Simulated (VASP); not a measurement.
Here is a VASP 6.6.1 calculation.

Contents of POSCAR:

```
Rh
1.0
    0.0000000000      1.8900000000      1.8900000000
    1.8900000000      0.0000000000      1.8900000000
    1.8900000000      1.8900000000      0.0000000000
Rh
1
Direct
    0.0000000000      0.0000000000      0.0000000000
```

Contents of INCAR.step1:

```
SYSTEM = Rh
PREC     = Accurate       ! precision mode
ENCUT    = 550            ! plane-wave cutoff, eV
ISMEAR   = 0              ! smearing method
SIGMA    = 0.1            ! smearing width, eV
LREAL    = .False.        ! projectors in reciprocal space
LASPH    = .True.         ! aspherical terms in the spheres
NELM     = 120            ! most SCF steps
NBANDS   = 14             ! bands
GGA      = PE             ! functional
ALGO     = Normal         ! electronic algorithm
EDIFF    = 1E-5           ! SCF threshold, eV
LWAVE    = .True.         ! write WAVECAR
LCHARG   = .False.        ! write CHGCAR
GGA_COMPAT= .False.
```

Contents of INCAR.step2:

```
SYSTEM = Rh
PREC     = Accurate       ! precision mode
ENCUT    = 550            ! plane-wave cutoff, eV
EDIFF    = 1E-6           ! SCF threshold, eV
ISMEAR   = 0              ! smearing method
SIGMA    = 0.1            ! smearing width, eV
LREAL    = .False.        ! projectors in reciprocal space
LASPH    = .True.         ! aspherical terms in the spheres
NELM     = 120            ! most SCF steps
ALGO     = Normal         ! electronic algorithm
ISIF     = 2              ! what is computed and relaxed
LWAVE    = .False.        ! write WAVECAR
LCHARG   = .False.        ! write CHGCAR
METAGGA  = R2SCAN         ! meta-GGA
LMIXTAU  = .True.       
NBANDS   = 14             ! bands
ISTART   = 1            
GGA_COMPAT= .False.
```

The input KPOINTS:

```
Automatic mesh
0
Gamma
  8 8 8
  0 0 0
```

Potentials or basis: VASP PAW PBE potentials, release 64 (Rh_pv).

The run is started by

```sh
$ cat potpaw_PBE.64/Rh_pv/POTCAR > POTCAR
$ cp INCAR.step1 INCAR
$ mpirun -np 1 vasp_std > vasp.out
$ cp INCAR.step2 INCAR
$ mpirun -np 1 vasp_std > vasp.out
```

What does it give for the band gap on the k mesh?

Zero (an odd number of electrons rules out a gap without spin polarisation).

Predict the pressure.

6.7 GPa.

Caveat: the cell stands under pressure; an empty level that is flat over the whole mesh can mark a ghost state of the potentials, or a narrow d or f band; the PAW data sets were made with another functional, which shifts forces and pressure a little.

Run time: the r2SCAN single point behind this took 22 s (wall time) on one MPI rank of Intel Xeon 8481C. The machine was shared with other jobs.
